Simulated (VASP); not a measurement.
# Hg in VASP: a series of runs

Hg is run at these levels: PBE; tasks: electric field gradients.

All numbers are computed with VASP 6.6.1; they aren't measurements. Logs are shortened: lines on timing, memory, paths and dates and some standing lists are left out, and cuts for length are marked.

## (1) The cell of the first run

The structure is cubic, space group Pm-3m (No. 221). Conventional cell: a = 3.124 Å, b = 3.124 Å, c = 3.124 Å, α = 90.00°, β = 90.00°, γ = 90.00°. Within 4.1 Å of Hg (site symmetry m-3m) lie 6 Hg at 3.12 Å.

## (2) Electric field gradients, PBE (30.50 Å³/atom)

The input, INCAR:

```
ALGO = Normal
EDIFF = 1E-8
ENCUT = 520
GGA = PE
ISIF = 2
ISMEAR = -1
LASPH = True
LCHARG = False
LEFG = True
LREAL = False
LWAVE = False
NBANDS = 12
NELM = 60
PREC = Accurate
SIGMA = 0.05
```

The input, KPOINTS:

```
k-points
0
Gamma
  12 12 12
```

The input, POSCAR:

```
Hg
1.0
    3.1242367608      0.0000000000      0.0000000000
    0.0000000000      3.1242367608      0.0000000000
    0.0000000000      0.0000000000      3.1242367608
Hg
1
Direct
    0.0000000000      0.0000000000      0.0000000000
```

Potentials or basis: VASP PAW PBE potentials, release 64 (Hg).

On the command line:

```
cat potpaw_PBE.64/Hg/POTCAR > POTCAR
mpirun -np 1 vasp_std > vasp.out
```

OUTCAR:

```text
EDIFF = 1E-8
   ENCUT = 520
   GGA = PE
   ISIF = 2
   ISMEAR = -1
   LASPH = True
   LREAL = False
   NELM = 60
   PREC = Accurate

 ion  position               nearest neighbor table
   1  0.000  0.000  0.000-

  LATTYP: Found a simple cubic cell.
 ALAT       =     3.1242367608

  Lattice vectors:

 A1 = (   3.1242367608,   0.0000000000,   0.0000000000)
 A2 = (   0.0000000000,   3.1242367608,   0.0000000000)
 A3 = (   0.0000000000,   0.0000000000,   3.1242367608)

Analysis of symmetry for initial positions (statically):
=====================================================================
 Subroutine PRICEL returns:
 Original cell was already a primitive cell.

 Routine SETGRP: Setting up the symmetry group for a
 simple cubic supercell.

 Subroutine GETGRP returns: Found 48 space group operations
 (whereof 48 operations were pure point group operations)
 out of a pool of 48 trial point group operations.

The static configuration has the point symmetry O_h .

Analysis of symmetry for dynamics (positions and initial velocities):
=====================================================================
 Subroutine PRICEL returns:
 Original cell was already a primitive cell.

 Routine SETGRP: Setting up the symmetry group for a
 simple cubic supercell.

 Subroutine GETGRP returns: Found 48 space group operations
 (whereof 48 operations were pure point group operations)
 out of a pool of 48 trial point group operations.

The dynamic configuration has the point symmetry O_h .

 Subroutine INISYM returns: Found 48 space group operations
 (whereof 48 operations are pure point group operations),
 and found     1 'primitive' translations

----------------------------------------------------------------------------------------

                                     Primitive cell

  volume of cell :      30.4952

  direct lattice vectors                    reciprocal lattice vectors
     3.124236761  0.000000000  0.000000000     0.320078175  0.000000000  0.000000000
     0.000000000  3.124236761  0.000000000     0.000000000  0.320078175  0.000000000
     0.000000000  0.000000000  3.124236761     0.000000000  0.000000000  0.320078175

  length of vectors
     3.124236761  3.124236761  3.124236761     0.320078175  0.320078175  0.320078175

  position of ions in fractional coordinates (direct lattice)
     0.000000000  0.000000000  0.000000000

  ion indices of the primitive-cell ions
   primitive index   ion index
                 1           1

----------------------------------------------------------------------------------------

 KPOINTS: k-points

Automatic generation of k-mesh.
 Grid dimensions read from file:
 generate k-points for:   12   12   12

 Generating k-lattice:

  Cartesian coordinates                     Fractional coordinates (reciprocal lattice)
     0.026673181  0.000000000  0.000000000     0.083333333  0.000000000  0.000000000
     0.000000000  0.026673181  0.000000000     0.000000000  0.083333333  0.000000000
     0.000000000  0.000000000  0.026673181     0.000000000  0.000000000  0.083333333

  Length of vectors
     0.026673181  0.026673181  0.026673181

  Shift w.r.t. Gamma in fractional coordinates (k-lattice)
     0.000000000  0.000000000  0.000000000

 Subroutine IBZKPT returns following result:
 ===========================================

 Found     84 irreducible k-points:

 Following reciprocal coordinates:
            Coordinates               Weight
  0.000000  0.000000  0.000000      1.000000
  0.083333  0.000000  0.000000      6.000000
  0.166667  0.000000  0.000000      6.000000
  0.250000  0.000000  0.000000      6.000000
  0.333333  0.000000  0.000000      6.000000
  0.416667  0.000000  0.000000      6.000000
[... 16 lines left out ...]
  0.333333  0.333333  0.000000     12.000000
  0.416667  0.333333  0.000000     24.000000
 [... further k-points ...]
   k-points           NKPTS =     84   k-points in BZ     NKDIM =     84   number of bands    NBANDS=     12
   number of dos      NEDOS =    301   number of ions     NIONS =      1
   total plane-waves  NPLWV =  13824
   dimension x,y,z NGX =    24 NGY =   24 NGZ =   24
   dimension x,y,z NGXF=    48 NGYF=   48 NGZF=   48
   ions per type =               1
   NGX,Y,Z   is equivalent  to a cutoff of  12.77, 12.77, 12.77 a.u.
   NGXF,Y,Z  is equivalent  to a cutoff of  25.54, 25.54, 25.54 a.u.
 SYSTEM =  unknown system
   PREC   = accura    normal or accurate (medium, high low for compatibility)
   ISTART =      0    job   : 0-new  1-cont  2-samecut
   ICHARG =      2    charge: 1-file 2-atom 10-const
   ISPIN  =      1    spin polarized calculation?
   LNONCOLLINEAR =      F non collinear calculations
   LSORBIT =      F    spin-orbit coupling
   LASPH  =      T    aspherical Exc in radial PAW
   ENCUT  =  520.0 eV  38.22 Ry    6.18 a.u.   5.81  5.81  5.81*2*pi/ulx,y,z
   NELM   =     60;   NELMIN=  2; NELMDL= -5     # of ELM steps
   EDIFF  = 0.1E-07   stopping-criterion for ELM
   LREAL  =      F    real-space projection
   EDIFFG = 0.1E-06   stopping-criterion for IOM
   NSW    =      0    number of steps for IOM
   IBRION =     -1    ionic relax: 0-MD 1-quasi-New 2-CG
   NFREE  =      0    steps in history (QN), initial steepest desc. (CG)
   ISIF   =      2    stress and relaxation
   ISYM   =      2    0-nonsym 1-usesym 2-fastsym
   POTIM  = 0.5000    time-step for ionic-motion
   TEBEG  =    0.0;   TEEND  =   0.0 temperature during run
   PSTRESS=    0.0 pullay stress
   NELECT =      12.0000    total number of electrons
   NUPDOWN=      -1.0000    fix difference up-down
   EMIN   =  10.00;   EMAX   =-10.00  energy-range for DOS
   EFERMI =   0.00;   METHOD = LEGACY
   ISMEAR =    -1;   SIGMA  =   0.05  broadening in eV -4-tet -1-fermi 0-gaus
   EFERMI_NEDOS =   21; number of points for ismear=-14 and -15
   IALGO  =     38    algorithm
   IMIX   =      4    mixing-type and parameters
     AMIX     =   0.40;   BMIX     =  1.00
     AMIX_MAG =   1.60;   BMIX_MAG =  1.00
  volume/ion in A,a.u.               =      30.50       205.79
  Fermi-wavevector in a.u.,A,eV,Ry     =   1.199659  2.267028 19.581270  1.439183
  Thomas-Fermi vector in A             =   2.335516
   LORBIT       =      0    0 simple, 1 ext, 2 COOP (PROOUT), +10 PAW based schemes
   GGA     = PE    functional components
   LHFCALC =     F    Hartree Fock is set to
   AEXX    =    0.0000 exact exchange contribution
   IVDW    =     0    specifies the selected vdW correction
   LEPSILON=     F    determine dielectric tensor
   LRPA    =     F    only Hartree local field effects (RPA)
 non-spin polarized calculation
  energy-cutoff  :      520.00
  volume of cell :       30.50
 maximum number of plane-waves:       840
 NGX is ok and might be reduce to    24
   NGX = 11   NGY = 11   NGZ = 11

 number of electron      11.9999996 magnetization

 Free energy of the ion-electron system (eV)
  ---------------------------------------------------
  ext. energy  EPLUGINS =         0.00000000
  ---------------------------------------------------
  free energy    TOTEN  =        -0.16243670 eV

  energy without entropy =       -0.15781720  energy(sigma->0) =       -0.16012695

 E-fermi :   1.1842     XC(G=0):  -9.3942

 val. band max:        1.1749627289   @ k =   0.4167   0.0833   0.0000
 cond. band min:       1.2235880372   @ k =   0.5000   0.5000   0.0000
 fundamental gap:      0.0486253084
 Fermi energy:         1.1841610000

 k-point     1 :       0.0000    0.0000    0.0000
  band No.  band energies     occupation
      1      -6.4064      2.00000
      2      -6.3611      2.00000
      3      -6.3611      2.00000
      4      -4.7212      2.00000
      5      -4.7212      2.00000
      6      -4.7212      2.00000
      7      10.5362      0.00000
      8      10.5362      0.00000
      9      10.5362      0.00000
     10      13.5919      0.00000
     11      15.3943      0.00000
     12      15.3943      0.00000

 k-point     2 :       0.0833    0.0000    0.0000
  band No.  band energies     occupation
      1      -6.3548      2.00000
      2      -6.3522      2.00000
      3      -6.2305      2.00000
      4      -4.7573      2.00000
      5      -4.7573      2.00000
      6      -4.7182      2.00000
      7       9.2532      0.00000
      8      10.6948      0.00000
      9      10.6948      0.00000
     10      14.0855      0.00000
     11      15.3799      0.00000
     12      16.3847      0.00000
[... 316 lines left out ...]
 k-point    24 :       0.4167    0.3333    0.0000
  band No.  band energies     occupation
      1      -6.0371      2.00000
      2      -5.8930      2.00000
      3      -5.1382      2.00000
      4      -5.0399      2.00000
      5      -4.7493      2.00000
      6      -1.3048      2.00000
      7       2.8184      0.00000
      8       5.5564      0.00000
      9      10.1604      0.00000
     10      15.9850      0.00000
     11      16.7501      0.00000
     12      18.5873      0.00000

 [... further k-points ...]

------------------------ aborting loop because EDIFF is reached ----------------------------------------

  FORCE on cell =-STRESS in cart. coord.  units (eV):
  Direction    XX          YY          ZZ          XY          YZ          ZX
  --------------------------------------------------------------------------------------
  -------------------------------------------------------------------------------------
  Total       -0.0192133     -0.0192133     -0.0192133      0.0000000      0.0000000     -0.0000000
  in kB       -1.0094419     -1.0094419     -1.0094419      0.0000000      0.0000000     -0.0000000
  external PRESSURE =      -1.0094419 kB  Pullay stress =       0.0000000 kB

 VOLUME and BASIS-vectors are now :
 -----------------------------------------------------------------------------
  energy-cutoff  :      520.00
  volume of cell :       30.50
      direct lattice vectors                 reciprocal lattice vectors
     3.124236761  0.000000000  0.000000000     0.320078175  0.000000000  0.000000000
     0.000000000  3.124236761  0.000000000     0.000000000  0.320078175  0.000000000
     0.000000000  0.000000000  3.124236761     0.000000000  0.000000000  0.320078175

 POSITION                                       TOTAL-FORCE (eV/Angst)
 -----------------------------------------------------------------------------------
      0.00000      0.00000      0.00000         0.000000      0.000000      0.000000
 -----------------------------------------------------------------------------------
    total drift:                                0.000000     -0.000000      0.000000

  FREE ENERGIE OF THE ION-ELECTRON SYSTEM (eV)
  ---------------------------------------------------
  free  energy   TOTEN  =        -0.1624367047 eV

  energy  without entropy=       -0.1578171989  energy(sigma->0) =       -0.16012695

 Electric field gradients (V/A^2)
---------------------------------------------------------------------
 ion       V_xx      V_yy      V_zz      V_xy      V_xz      V_yz
---------------------------------------------------------------------
   1       0.000     0.000     0.000    -0.000    -0.000    -0.000
---------------------------------------------------------------------

 Electric field gradients after diagonalization (V/A^2)
 (convention: |V_zz| > |V_xx| > |V_yy|)
----------------------------------------------------------------------
 ion       V_xx      V_yy      V_zz     asymmetry (V_yy - V_xx)/ V_zz
----------------------------------------------------------------------
   1       0.000     0.000     0.000      -0.029
----------------------------------------------------------------------

           NMR quadrupolar parameters

 Cq : quadrupolar parameter    Cq=e*Q*V_zz/h
 eta: asymmetry parameters     (V_yy - V_xx)/ V_zz
 Q  : nuclear electric quadrupole moment in mb (millibarn)
----------------------------------------------------------------------
 ion       Cq(MHz)       eta       Q (mb)
----------------------------------------------------------------------
   1       0.000      -0.029       1.000
----------------------------------------------------------------------
```

Wall time 6.7 s (1 thread of Intel Xeon 6975P-C (Granite Rapids), shared host); peak memory 0.15 GiB.

What came out:

```
Free energy                             : -0.1624 eV
Pressure                                : -0.1 GPa
Band gap on the k mesh                  : zero (bands 6 and 7 overlap by 4.67 eV)
Largest electric field gradient by atom : zero within the noise of the run
```

Levels at points of the mesh, in eV from the Fermi level:
```csv
k point,band 4,band 5,band 6,band 7,band 8,band 9
"(0.00, 0.00, 0.00)",-5.91,-5.91,-5.91,9.35,9.35,9.35
"(0.50, 0.00, 0.00)",-6.41,-5.86,-2.99,-1.26,12.67,12.67
"(0.50, 0.50, 0.00)",-6.33,-5.42,0.04,1.57,1.57,6.96
"(0.50, 0.50, 0.50)",-5.39,-5.39,3.41,4.43,4.43,4.43
```

Caveat: spin-orbit coupling is left out, which moves the levels of the heavy elements.

## (3) Electric field gradients, PBE (equal xy, yz and zx shear strains of +1 %)

The input, INCAR:

```
SYSTEM = Hg
  PREC = Accurate
  ENCUT = 520
  EDIFF = 1E-8
  ISMEAR = -1
  SIGMA = 0.05
  LREAL = .False.
  LASPH = .True.
  NELM = 100
  ALGO = Normal
  ISIF = 2
  LWAVE = .False.
  LCHARG = .False.
  GGA = PE
  LEFG = .True.
  NBANDS = 12
```

The input, KPOINTS:

```
Automatic mesh
0
Gamma
  12 12 12
  0 0 0
```

The input, POSCAR:

```
Hg
1.0
    3.0936052857      0.0154680264      0.0154680264
    0.0154680264      3.0936052857      0.0154680264
    0.0154680264      0.0154680264      3.0936052857
Hg
1
Direct
    0.0000000000      0.0000000000      0.0000000000
```

Potentials or basis: VASP PAW PBE potentials, release 64 (Hg).

On the command line:

```
cat potpaw_PBE.64/Hg/POTCAR > POTCAR
mpirun -np 1 vasp_std > vasp.out
```

OUTCAR:

```text
SYSTEM = Hg
   PREC = Accurate
   ENCUT = 520
   EDIFF = 1E-8
   ISMEAR = -1
   LREAL = .False.
   LASPH = .True.
   NELM = 100
   ISIF = 2
   GGA = PE

 ion  position               nearest neighbor table
   1  0.000  0.000  0.000-

  LATTYP: Found a trigonal (rhomboedric) cell.
 ALAT       =     3.0936826249
 COS(alpha) =     0.0100244988

  Lattice vectors:

 A1 = (   3.0936052857,   0.0154680264,   0.0154680264)
[... 566 lines left out ...]
    total drift:                                0.000000      0.000000      0.000000

  FREE ENERGIE OF THE ION-ELECTRON SYSTEM (eV)
  ---------------------------------------------------
  free  energy   TOTEN  =        -0.1620946080 eV

  energy  without entropy=       -0.1582278573  energy(sigma->0) =       -0.16016123

 Electric field gradients (V/A^2)
---------------------------------------------------------------------
 ion       V_xx      V_yy      V_zz      V_xy      V_xz      V_yz
---------------------------------------------------------------------
   1      -0.000    -0.000    -0.000    -2.867    -2.867    -2.867
---------------------------------------------------------------------

 Electric field gradients after diagonalization (V/A^2)
 (convention: |V_zz| > |V_xx| > |V_yy|)
----------------------------------------------------------------------
 ion       V_xx      V_yy      V_zz     asymmetry (V_yy - V_xx)/ V_zz
----------------------------------------------------------------------
   1       2.867     2.867    -5.734       0.000
----------------------------------------------------------------------

           NMR quadrupolar parameters

 Cq : quadrupolar parameter    Cq=e*Q*V_zz/h
 eta: asymmetry parameters     (V_yy - V_xx)/ V_zz
 Q  : nuclear electric quadrupole moment in mb (millibarn)
----------------------------------------------------------------------
 ion       Cq(MHz)       eta       Q (mb)
----------------------------------------------------------------------
   1      -0.014       0.000       1.000
----------------------------------------------------------------------
```

OSZICAR:

```text
N       E                     dE             d eps       ncg     rms          rms(c)
DAV:   1     0.730792227172E+02    0.73079E+02   -0.63551E+03  4768   0.928E+02
DAV:   2     0.113105771607E+01   -0.71948E+02   -0.67692E+02  4928   0.222E+02
DAV:   3    -0.188127316334E+00   -0.13192E+01   -0.13182E+01  5368   0.336E+01
DAV:   4    -0.189660789505E+00   -0.15335E-02   -0.15334E-02  4876   0.121E+00
DAV:   5    -0.189663754958E+00   -0.29655E-05   -0.29656E-05  5456   0.495E-02    0.242E+00
DAV:   6    -0.163721809007E+00    0.25942E-01   -0.67238E-02  5304   0.283E+00    0.193E+00
DAV:   7    -0.162011535870E+00    0.17103E-02   -0.83067E-03  5332   0.842E-01    0.940E-01
DAV:   8    -0.162059941864E+00   -0.48406E-04   -0.86884E-04  4772   0.350E-01    0.316E-02
DAV:   9    -0.162086287994E+00   -0.26346E-04   -0.15394E-05  5156   0.348E-02    0.972E-03
DAV:  10    -0.162094614311E+00   -0.83263E-05   -0.93707E-06  4648   0.288E-02    0.137E-03
DAV:  11    -0.162094569911E+00    0.44401E-07   -0.15273E-07  5132   0.263E-03    0.139E-03
DAV:  12    -0.162094580190E+00   -0.10279E-07   -0.10367E-08  5100   0.933E-04    0.310E-04
DAV:  13    -0.162094600269E+00   -0.20079E-07   -0.41488E-10  2684   0.157E-04    0.758E-05
DAV:  14    -0.162094607969E+00   -0.77005E-08   -0.41140E-11  2412   0.543E-05
   1 F= -.16209461E+00 E0= -.16016123E+00  d E =-.386675E-02
```

It took 47 s on 1 thread of Intel Xeon 8259CL, shared host; peak memory 0.19 GiB.

What came out:

```
Free energy                             : -0.1621 eV
Pressure                                : 0.2 GPa
Band gap on the k mesh                  : zero (bands 6 and 7 overlap by 5.06 eV)
Largest electric field gradient by atom : Hg -5.7 V/Å²
```

Electric field gradients, principal values (V/Å²):
```csv
atom,least,middle,greatest (by size)
1 Hg,2.867,2.867,-5.734
```

Caveat: the cell differs from its parent crystal (equal xy, yz and zx shear strains of +1 %); without QUAD_EFG the Cq values of the log hold for a quadrupole moment of 1 mb, not for the nuclei; spin-orbit coupling is left out, which moves the levels of the heavy elements.

[end of part 1 of 2]
